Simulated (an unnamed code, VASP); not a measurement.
NiO: VASP beside the unnamed code

Contents of POSCAR:

```
NiO
1.0
    0.0000000000      2.2406300000      2.2406300000
    2.2406300000      0.0000000000      2.2406300000
    2.2406300000      2.2406300000      0.0000000000
Ni O
1 1
Direct
    0.0000000000      0.0000000000      0.0000000000
    0.7500000000      0.7500000000      0.7500000000
```

File INCAR.step1:

```
SYSTEM = NiO
PREC = Accurate
ENCUT = 520
EDIFF = 1E-5
ISMEAR = -1
SIGMA = 0.05
LREAL = .FALSE.
LASPH = .TRUE.
NELM = 200
ALGO = Normal
ISIF = 2
LWAVE = .TRUE.
LCHARG = .FALSE.
ISPIN = 2
MAGMOM = 1 0
LORBIT = 11
LMAXMIX = 4
GGA = PE
NBANDS = 23
GGA_COMPAT = .FALSE.
```

INCAR.step2

```
SYSTEM = NiO
PREC = Accurate
ENCUT = 520
EDIFF = 1E-6
ISMEAR = -1
SIGMA = 0.05
LREAL = .FALSE.
LASPH = .TRUE.
NELM = 200
ALGO = Normal
ISIF = 2
LWAVE = .FALSE.
LCHARG = .FALSE.
ISPIN = 2
MAGMOM = 1 0
LORBIT = 11
LMAXMIX = 4
GGA = PE
LHFCALC = .TRUE.
AEXX = 0.25
PRECFOCK = Normal
ISTART = 1
NBANDS = 23
GGA_COMPAT = .FALSE.
```

KPOINTS

```
Automatic mesh
0
G
  5 5 5
  0 0 0
```

Contents of input.yaml:

```yaml
crystal:
  lattice:
    - [0.0, 2.24063, 2.24063]
    - [2.24063, 0.0, 2.24063]
    - [2.24063, 2.24063, 0.0]
  atoms:
    - { symbol: Ni, position: [0.0, 0.0, 0.0], spin: 1.0 }
    - { symbol: O, position: [0.75, 0.75, 0.75] }
hamiltonian:
  xc: pbe0
  pseudopotentials: { kind: paw }
magnetization:
  spin_polarized: true
kpoints:
  mp_grid: { grid: [5, 5, 5] }
scf:
  occupations: { method: fermi_dirac, width: 0.05 }
output:
  forces: true
  stress: true
  eigenvalues: true
```

Alike in both runs: task single point; functional PBE0; k mesh 5 × 5 × 5; occupations fermi-dirac, width 0.05 eV; collinear spin.

```csv
,VASP,unnamed code
version,VASP 6.6.1,unnamed code
potentials or method,"VASP PAW PBE potentials, release 64 (Ni_sv_GW, O)",unnamed-code PAW
plane-wave cutoff (eV),520,420
valence electrons in the cell,24,24
```

|  | VASP | unnamed code | unnamed code less VASP |
| --- | --- | --- | --- |
| gap on the k mesh at the Fermi level (eV) | none | none | - |
| net moment per atom (μB) | 1.00 | 1.00 | 0.000 |
| size of the moment on the site where the two differ most (μB) | 1.71 | 1.66 | -0.045 |

Site moments also hang on the region over which each program counts them. A gap of «none» marks a metal or a gap that the smearing closes.

The k mesh is coarse, so the values compare programs but aren't converged. Noted on the unnamed code's run: the magnetic or orbital state may not be the lowest.

Run times:

|  | VASP | unnamed code |
| --- | --- | --- |
| wall time | not given | 36 s |
| run on | 1 core | 2 threads |
| processor | AMD EPYC 7R13 (Zen 3) | Intel Xeon Platinum 8259CL (Skylake/Cascade Lake) |
| launch command | `mpirun -np 1 vasp_std > vasp.out` | `dft run input.yaml --threads 2 --pin off --max-ram 5632MiB --backend cpu --events-out ev --progress --plain --runs-dir out` |

Each run was timed once on a shared host, so it is rough. A run may also have computed things that aren't shown. The unnamed code was a development build.
